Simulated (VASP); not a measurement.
Wanted: the native input for a VASP 6.6.1 run.

```
Task                   : relaxation of cell and atoms
Functional             : LDA
Potentials or basis    : VASP PAW LDA potentials, release 64 (Li_sv, Nb_sv, O)
Cutoff                 : 600 eV
k mesh                 : 6 × 6 × 6
Occupations            : fermi-dirac, width 0.02 eV
Spin                   : no spin polarisation
Dipole correction      : no
Further INCAR settings : ALGO = Normal; EDIFF = 1e-07; IBRION = 2; EDIFFG = -0.005; NSW = 80; ISIF = 3
```

The structure of LiNbO3 lies in POSCAR:

```
LiNbO3
1.0
    2.5951449047      1.4983076093      4.6717952338
   -2.5951449047      1.4983076093      4.6717952338
    0.0000000000     -2.9966152187      4.6717952338
Li Nb O
2 2 6
Direct
    0.7816240659      0.7816240659      0.7816240659
    0.2816240659      0.2816240659      0.2816240659
    0.5004839060      0.5004839060      0.5004839060
    1.0004839060      1.0004839060      0.0004839060
    0.6107801052      0.2211568658      0.8579550572
    0.8579550572      0.6107801052      0.2211568658
    0.1107801052      0.3579550572      0.7211568658
    0.2211568658      0.8579550572      0.6107801052
    0.7211568658      0.1107801052      0.3579550572
    0.3579550572      0.7211568658      0.1107801052
```

One way to write it, as run:

INCAR

```
ALGO = Normal
EDIFF = 1E-7
EDIFFG = -0.005
ENCUT = 600
GGA = CA
IBRION = 2
ISIF = 3
ISMEAR = -1
LASPH = T
LCHARG = F
LREAL = F
LWAVE = F
NELM = 60
NSW = 80
PREC = Accurate
SIGMA = 0.02
```

KPOINTS

```
k-points
0
Gamma
  6 6 6
```

Potentials or basis: VASP PAW LDA potentials, release 64 (Li_sv, Nb_sv, O).

Run with:

```sh
$ cat potpaw_LDA.64/Li_sv/POTCAR potpaw_LDA.64/Nb_sv/POTCAR potpaw_LDA.64/O/POTCAR > POTCAR
$ mpirun -np 1 vasp_std > vasp.out
```

Results of the run:

| Item | Value |
| --- | --- |
| Relaxed volume | 10.12 Å³/atom |
| Relaxed cell | a = 5.415 Å, b = 5.415 Å, c = 5.415 Å, α = 55.74°, β = 55.74°, γ = 55.74° |
| Space group after relaxing (to 0.1 Å) | R3c (No. 161) |
| Energy gained by relaxing | 24.0 meV/atom |
| Ionic steps | 21 |
| Pressure after relaxing | 0.0 GPa |
| Largest force after relaxing | 0.003 eV/Å |
| Band gap on the k mesh | 3.47 eV (least direct gap 3.49 eV) |

Caveat: the cutoff is under 1.25 times the usual one of these potentials, so pressure, stress and relaxed cells hold a basis-set (Pulay) error.

Wall time 23 min on 1 thread of Intel(R) Xeon(R) 6975P-C (Granite Rapids), with other jobs on the host, peak memory 0.37 GiB.
